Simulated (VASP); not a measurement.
Crystal: InSe.

```xyz
4
Lattice="2.0392 1.1773 8.6055 -2.0392 1.1773 8.6055 0.0000 -2.3547 8.6055" Properties=species:S:1:pos:R:3 pbc="T T T"
In    0.0000    0.0000   22.9406
In    0.0000    0.0000    0.0000
Se    0.0000    0.0000    4.4379
Se    0.0000    0.0000    9.9007
```

Base run:

```yaml
Program: VASP 6.6.1
Functional: SVWN5
Potentials_or_basis: VASP PAW PBE potentials, release 64 (In_d, Se)
Cutoff: 520 eV
k_mesh: 8 × 8 × 8
Occupations: fermi-dirac, width 0.05 eV
Spin: no spin polarisation
```

Its results: band gap on the k mesh 0.08 eV; pressure -3.9 GPa; largest force 0.455 eV/Å.

**Question.** The run is repeated on the same cell with these changes: functional from SVWN5 to RPBE; dispersion from none to D3(BJ). What comes out?

**Answer.** Band gap on the k mesh 0.42 eV; pressure -6.5 GPa; largest force 0.380 eV/Å.

Several settings changed at once.

Caveats: the cell stands under tension; the PAW data sets were made with another functional, which shifts forces and pressure a little; spin-orbit coupling is left out, which moves the levels of the heavy elements; the dispersion term is far too large for a dense solid, which distorts pressure and volume (at least some runs).

A k mesh can miss the band edges.

Wall time of the runs with 4 atoms in the input: SVWN5 single point, 7.6 min on one MPI rank of Intel Xeon 6975P-C (Granite Rapids); RPBE+D3(BJ) single point, 12 min on one MPI rank of AMD EPYC 9R45 (Zen 5). Launch command: `mpirun -np 1 vasp_std > vasp.out`. This isn't a like-for-like benchmark. The hosts were shared with other jobs.
